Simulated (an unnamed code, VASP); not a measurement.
## Two plane-wave programs on La

```
CELL_PARAMETERS angstrom
3.59962 0.00000 0.00000
-1.79981 3.11736 0.00000
0.00000 0.00000 11.55244
ATOMIC_POSITIONS crystal
La 0.00000 0.00000 0.00000
La 0.00000 0.00000 0.50000
La 0.33333 0.66667 0.75000
La 0.66667 0.33333 0.25000
```

Alike in both runs: task single point; functional LDA; k mesh 10 × 10 × 3; occupations fermi-dirac, width 0.03 eV; no spin polarisation.

|  | VASP | unnamed code |
| --- | --- | --- |
| version | VASP 6.6.1 | unnamed code |
| potentials or method | VASP PAW LDA potentials, release 64 (La), cutoff 520 eV | plane waves (420 eV) with PAW, scalar-relativistic |
| valence electrons in the cell | 44 | 44 |

The unnamed code gave:

```
pressure (GPa)                                                : -0.1
traceless stress, the component that is largest in VASP (GPa) : -0.18
```

Problem. What did VASP give for the same quantities?

Solution. Pressure (GPa): -0.2; traceless stress, the component that is largest in VASP (GPa): -0.18.

LDA's correlation is that of Perdew and Zunger in VASP and of Perdew and Wang (1992) in the unnamed code.

Neither program's run includes spin-orbit coupling.

Run times:

|  | VASP | unnamed code |
| --- | --- | --- |
| wall time | not given | 4.9 s |
| run on | 1 core | 2 threads |
| processor | Intel Xeon 6975P-C | Arm Neoverse V1 |
| launch command | `mpirun -np 1 vasp_std > vasp.out` | `dft run input.yaml --threads 2 --pin off --max-ram 5120MiB --backend cpu --events-out ev --progress --plain --runs-dir out` |

Each time is that of a single run on a shared host, so it is rough. A time includes anything else that the run computed. The unnamed code was a development build.
